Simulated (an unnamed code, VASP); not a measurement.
**Ti: VASP beside the unnamed code**

```
Ti
1.0
     0.00000    2.11060    2.11060
     2.11060    0.00000    2.11060
     2.11060    2.11060    0.00000
Ti
1
Direct
  0.00000 0.00000 0.00000
```

Alike in both runs: task single point; functional PBE; k mesh 8 × 8 × 8; occupations gaussian, width 0.1 eV; no spin polarisation.

```csv
,VASP,unnamed code
version,VASP 6.6.1,unnamed code
potentials or method,"VASP PAW PBE potentials, release 64 (Ti_sv)","scalar-relativistic, plane waves, PAW"
plane-wave cutoff (eV),520,420
valence electrons in the cell,12,12
```

```tsv
	VASP	unnamed code	unnamed code less VASP
gap on the k mesh at the Fermi level (eV)	none	none	-
pressure (GPa)	-7.4	-7.2	+0.19
```

A gap of «none» marks a metal or a gap that the smearing closes.

Cost of the runs:

- unnamed code: 1 s of wall time on 1 thread of an Arm Neoverse N1, started by `dft run input.yaml --threads 1 --pin off --max-ram 1331MiB --backend cpu --events-out ev --progress --plain --runs-dir out`.

Each time is that of a single run on a host shared with other jobs, which can slow it. A time includes anything else that the run computed. The unnamed code was a development build. These times show the scale of the cost.
